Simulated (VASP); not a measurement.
# GdGa3Cu: single point with r2SCAN

GdGa3Cu:

```
Gd Cu Ga
1.0
     4.63744    0.28841   -0.03722
     1.05581    3.89718    0.53453
    -0.00991   -0.44195    5.10698
Gd Cu Ga
1 1 3
Direct
  0.96681 0.27421 0.20006
  0.05271 0.73125 0.76784
  0.37394 0.61535 0.37733
  0.56188 0.92874 0.05183
  0.41039 0.09015 0.61488
```

| Quantity | Value |
| --- | --- |
| Program | VASP 6.6.1 |
| Task | single point |
| Functional | r2SCAN |
| Potentials or basis | VASP PAW PBE potentials, release 64 (Gd, Cu, Ga_d) |
| Cutoff | 800 eV |
| k mesh | 4 × 5 × 4 |
| Occupations | fermi-dirac, width 0.1 eV |
| Spin | no spin polarisation |

The pressure is 11.1 GPa, the largest force is 1.119 eV/Å and the band gap on the k mesh is zero (bands 34 and 35 overlap by 0.49 eV).

Forces in eV/Å, atoms in the order of the input:
```
Gd  -0.336 -0.193 -0.168
Cu  -0.213  0.415 -0.117
Ga  -0.457 -0.449 -0.005
Ga   0.516  0.033 -0.698
Ga   0.489  0.194  0.987
```

Stress tensor (GPa, compression positive):
```
 8.49 -0.48  3.07
-0.48 16.81 -1.82
 3.07 -1.82  8.01
```

Levels at points of the mesh, in eV from the Fermi level:
```
           k point  band 31  band 32  band 33  band 34  band 35  band 36  band 37  band 38
(0.00, 0.00, 0.00)    -0.57    -0.49    -0.45    -0.38     0.75     1.56     1.63     1.73
(0.50, 0.00, 0.00)    -0.70    -0.51    -0.46    -0.31     0.16     0.91     1.58     1.75
(0.00, 0.00, 0.50)    -0.53    -0.43    -0.16     0.29     0.84     0.89     1.10     1.62
(0.50, 0.00, 0.50)    -0.54    -0.52    -0.43     0.13     0.99     1.45     1.63     1.96
```

Wall time 25 min on 4 MPI ranks on Intel(R) Xeon(R) 6975P-C (Granite Rapids), with other jobs on the host, peak memory 0.81 GiB a rank.

Caveat: the PAW data sets were made with another functional, which shifts forces and pressure a little; spin-orbit coupling is left out, which moves the levels of the heavy elements; semilocal functionals describe open f shells poorly, which spoils levels, moments and volumes. Spin polarisation is off, so any magnetic state and its effect on volume and gap are missing.
